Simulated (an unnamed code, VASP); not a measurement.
## Two plane-wave programs on Ge2TeS

Contents of INCAR:

```
SYSTEM = Ge2TeS
ALGO     = Normal         ! electronic algorithm
EDIFF    = 1E-6           ! SCF threshold, eV
ENCUT    = 520            ! plane-wave cutoff, eV
GGA      = PE             ! functional
ISIF     = 2              ! what is computed and relaxed
ISMEAR   = 0              ! smearing method
LASPH    = .True.         ! aspherical terms in the spheres
LCHARG   = .True.         ! write CHGCAR
LELF     = .True.         ! ELF
LREAL    = .False.        ! projectors in reciprocal space
LVHAR    = .True.       
LWAVE    = .False.        ! write WAVECAR
NBANDS   = 28             ! bands
NELM     = 80             ! most SCF steps
PREC     = Accurate       ! precision mode
SIGMA    = 0.01           ! smearing width, eV
```

The input KPOINTS:

```
k-points
0
Gamma
  8 8 8
  0 0 0
```

Contents of POSCAR:

```
Ge2TeS
1.0
    2.0187036843      1.1654991156      6.5324671342
   -2.0187036843      1.1654991156      6.5324671342
    0.0000000000     -2.3309982311      6.5324671342
S Te Ge
1 1 2
Direct
    1.0000000000      0.0000000000      0.0000000000
    0.5000000000      0.5000000000      0.5000000000
    0.2586631631      0.2586631631      0.2586631631
    0.7413368369      0.7413368369      0.7413368369
```

Input for the unnamed code:

```yaml
crystal:
  lattice:
    - [2.0187036843, 1.1654991156, 6.5324671342]
    - [-2.0187036843, 1.1654991156, 6.5324671342]
    - [0.0, -2.3309982311, 6.5324671342]
  atoms:
    - { symbol: S, position: [1.0, 0.0, 0.0] }
    - { symbol: Te, position: [0.5, 0.5, 0.5] }
    - { symbol: Ge, position: [0.2586631631, 0.2586631631, 0.2586631631] }
    - { symbol: Ge, position: [0.7413368369, 0.7413368369, 0.7413368369] }
kpoints:
  mp_grid: { grid: [8, 8, 8] }
  band_path:
    path:
      - [0.0, 0.0, 0.0]
      - [0.5, 0.5, 0.5]
      - [0.8121117311, 0.1878882689, 0.5]
      - [0.5, -0.1878882689, 0.1878882689]
      - [0.5, 0.0, 0.0]
      - [0.3439441345, -0.3439441345, 0.0]
      - [0.6560558655, 0.0, 0.3439441345]
      - [0.5, 0.0, 0.5]
      - [0.0, 0.5, 0.5]
    npoints: 1
hamiltonian:
  xc: pbe
scf:
  occupations: { method: fixed }
  n_extra_bands: 5
output:
  forces: true
  stress: true
  eigenvalues: true
```

Alike in both runs: task single point; functional PBE; k mesh 8 × 8 × 8; no spin polarisation.

|  | VASP | unnamed code |
| --- | --- | --- |
| version | VASP 6.6.1 | unnamed code |
| potentials or method | VASP PAW PBE potentials, release 64 (S, Te, Ge_d) | plane waves, PAW |
| plane-wave cutoff (eV) | 520 | 420 |
| occupations | gaussian, width 0.01 eV | fixed |
| valence electrons in the cell | 40 | 50 |

|  | VASP | unnamed code | unnamed code less VASP |
| --- | --- | --- | --- |
| gap on the k mesh at the Fermi level (eV) | 0.22 | 0.22 | -0.001 |
| pressure (GPa) | 1.0 | 1.0 | +0.05 |
| traceless stress, the component that is largest in VASP (GPa) | 0.13 | 0.13 | -0.001 |
| rms of the force components (eV/Å) | 0.023 | 0.023 | -0.0007 |

Atom by atom the forces differ by 0.001 eV/Å (rms over components). VASP's potentials hold 40 valence electrons a cell and the unnamed code's 50, so a difference there can come from the potentials and not from the codes.

Spin-orbit coupling is off throughout.

Time and hardware:

- unnamed code: 6.2 s of wall time on 2 threads of an Arm Neoverse V1, started by `dft run input.yaml --threads 2 --pin off --max-ram 2764MiB --backend cpu --events-out ev --progress --plain --runs-dir out`.

Each time is that of a single run on a shared host, so it is rough. A run may also have computed things that aren't shown. The unnamed code was a development build. These times show the scale of the cost.
